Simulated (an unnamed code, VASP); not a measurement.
# In: VASP beside the unnamed code

INCAR

```
SYSTEM = In
PREC = Accurate
ENCUT = 400
EDIFF = 1E-8
ISMEAR = -1
SIGMA = 0.05
LREAL = .False.
LASPH = .True.
NELM = 120
ALGO = Normal
ISIF = 2
LWAVE = .False.
LCHARG = .False.
GGA = PE
LEFG = .True.
NBANDS = 20
GGA_COMPAT = .False.
```

File KPOINTS:

```
Automatic mesh
0
Gamma
  8 8 8
  0 0 0
```

The input POSCAR:

```
In
1.0
    0.0000000000      3.2520696876      3.2520696876
    3.2520696876      0.0000000000      3.2520696876
    3.2520696876      3.2520696876      0.0000000000
In
2
Direct
   -0.1250000000     -0.1250000000     -0.1250000000
    0.1250000000      0.1250000000      0.1250000000
```

Input for the unnamed code:

```yaml
crystal:
  lattice:
    - [0.0, 3.2520696876, 3.2520696876]
    - [3.2520696876, 0.0, 3.2520696876]
    - [3.2520696876, 3.2520696876, 0.0]
  atoms:
    - { symbol: In, position: [-0.125, -0.125, -0.125] }
    - { symbol: In, position: [0.125, 0.125, 0.125] }
kpoints:
  mp_grid: { grid: [8, 8, 8] }
scf:
  occupations: { method: fermi_dirac, width: 0.05 }
hamiltonian:
  xc: pbe
  pseudopotentials: { kind: all_electron, datasets: crystal }
output:
  forces: true
  stress: true
  eigenvalues: true
  efg: { contact_densities: true }
```

Alike in both runs: task electric field gradients; functional PBE; k mesh 8 × 8 × 8; occupations fermi-dirac, width 0.05 eV; no spin polarisation.

```csv
,VASP,unnamed code
version,VASP 6.6.1,unnamed code
potentials or method,"VASP PAW PBE potentials, release 64 (In_d), cutoff 400 eV","all-electron PAW with datasets made for the crystal, scalar-relativistic"
```

```tsv
	VASP	unnamed code	unnamed code less VASP
pressure (GPa)	2.9	2.9	+0.05
```

The unnamed code ran all-electron here, and VASP with PAW potentials.

Cost of the runs:

- unnamed code: 4.3 s of wall time on 1 thread of an Arm Neoverse V1, started by `dft run input.yaml --threads 1 --pin off --max-ram 2048MiB --backend cpu --events-out ev --progress --plain --runs-dir out`.

Each run was timed once on a shared host, so it is rough. A time includes anything else that the run computed. The unnamed code was a development build. These times show the scale of the cost.
